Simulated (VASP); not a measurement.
Write the native input for VASP 6.6.1 that does the following.

```
Task                   : single point
Functional             : PBE
Potentials or basis    : VASP PAW PBE potentials, release 64 (Li_sv, O)
Cutoff                 : 750 eV
k mesh                 : 10 × 10 × 10
Occupations            : gaussian, width 0.05 eV
Spin                   : no spin polarisation
Dipole correction      : no
Further INCAR settings : ALGO = Normal; EDIFF = 1e-06; NBANDS = 13
```

The structure of Li2O lies in POSCAR:

```
Li2O
1.0
    0.0000000000      2.3411409181      2.2474952814
    2.3411409181      0.0000000000      2.2474952814
    2.3411409181      2.3411409181      0.0000000000
Li O
2 1
Direct
    0.2500000000      0.2500000000      0.2500000000
    0.7500000000      0.7500000000      0.7500000000
    0.0000000000      0.0000000000      0.0000000000
```

This cell differs from its parent crystal: ratio of the length along z to the lengths across it x 0.96, volume and fractional coordinates fixed.

These files were run (other wordings do the same):

INCAR

```
SYSTEM = Li2O
PREC = Accurate
ENCUT = 750
EDIFF = 1E-6
ISMEAR = 0
SIGMA = 0.05
LREAL = .FALSE.
LASPH = .TRUE.
NELM = 120
ALGO = Normal
ISIF = 2
LWAVE = .FALSE.
LCHARG = .FALSE.
GGA = PE
NBANDS = 13
GGA_COMPAT = .FALSE.
```

KPOINTS

```
Automatic mesh
0
G
  10 10 10
  0 0 0
```

Potentials or basis: VASP PAW PBE potentials, release 64 (Li_sv, O).

Command:

```sh
$ cat potpaw_PBE.64/Li_sv/POTCAR potpaw_PBE.64/O/POTCAR > POTCAR
$ mpirun -np 1 vasp_std > vasp.out
```

Results of the run:

- Pressure: 0.0 GPa
- Band gap on the k mesh: 4.83 eV (least direct gap 5.19 eV)

Caveat: the stress differs along the axes, from -2 to 5 GPa.

It used 37 s of CPU time on 1 thread of Intel Xeon 8259CL (shared host).
